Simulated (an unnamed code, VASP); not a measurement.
Si2Mo: VASP beside the unnamed code

INCAR

```
SYSTEM = Si2Mo
  PREC = Accurate
  ENCUT = 520
  EDIFF = 1E-7
  ISMEAR = 0
  SIGMA = 0.15
  LREAL = .FALSE.
  LASPH = .TRUE.
  NELM = 100
  ALGO = Normal
  ISIF = 2
  LWAVE = .FALSE.
  LCHARG = .TRUE.
  GGA = PS
  LELF = .TRUE.
  LVHAR = .TRUE.
  NBANDS = 18
```

KPOINTS

```
Automatic mesh
0
G
  18 18 18
  0 0 0
```

POSCAR

```
Si2Mo
1.0
   -1.6217612032      1.6217612032      3.9762212465
    1.6217612032     -1.6217612032      3.9762212465
    1.6217612032      1.6217612032     -3.9762212465
Si Mo
2 1
Direct
    0.3350567058      0.3157478458     -0.0193088600
    0.6649432942      0.6456344342     -0.0193088600
    0.0000000000      0.0113035817      0.0113035817
```

Input for the unnamed code:

```yaml
crystal:
  lattice:
    - [-1.6217612032, 1.6217612032, 3.9762212465]
    - [1.6217612032, -1.6217612032, 3.9762212465]
    - [1.6217612032, 1.6217612032, -3.9762212465]
  atoms:
    - { symbol: Si, position: [0.3350567058, 0.3157478458, -0.01930886] }
    - { symbol: Si, position: [0.6649432942, 0.6456344342, -0.01930886] }
    - { symbol: Mo, position: [0.0, 0.0113035817, 0.0113035817] }
basis:
  ecutwfc: 420
kpoints:
  mp_grid: { grid: [18, 18, 18] }
hamiltonian:
  xc: pbesol
  pseudopotentials: { kind: paw, paw: { folder: soft_1 } }
scf:
  occupations: { method: gaussian, width: 0.15 }
output:
  forces: true
  stress: true
  eigenvalues: true
```

Change from the starting cell: mode 4 frozen in at -0.062 Å, equal normal strain along x, y and z +0.0167.

Alike in both runs: task single point; functional PBEsol; k mesh 18 × 18 × 18; occupations gaussian, width 0.15 eV; no spin polarisation.

|  | VASP | unnamed code |
| --- | --- | --- |
| version | VASP 6.6.1 | unnamed code |
| potentials or method | VASP PAW PBE potentials, release 64 (Si, Mo_sv) | scalar-relativistic, plane waves, PAW |
| plane-wave cutoff (eV) | 520 | 420 |
| valence electrons in the cell | 22 | 22 |

|  | VASP | unnamed code | unnamed code less VASP |
| --- | --- | --- | --- |
| gap on the k mesh at the Fermi level (eV) | none | none | - |
| pressure (GPa) | -9.0 | -9.3 | -0.29 |
| traceless stress, the component that is largest in VASP (GPa) | -1.04 | -1.04 | 0.000 |
| rms of the force components (eV/Å) | 0.332 | 0.329 | -0.0028 |

VASP's potentials were made for PBE, not for PBEsol, and the unnamed code warns of the same on its side. Atom by atom the forces differ by 0.004 eV/Å (rms over components). A gap of «none» marks a metal or a gap that the smearing closes.

How long it took:

- unnamed code: 31 s of wall time on 2 threads of an Arm Neoverse V1, started by `dft run input.yaml --threads 2 --pin off --max-ram 4096MiB --backend cpu --events-out ev --progress --plain --runs-dir out`.

Each time is that of a single run on a shared host, so it is rough. A run may also have computed things that aren't shown. The unnamed code was a development build.
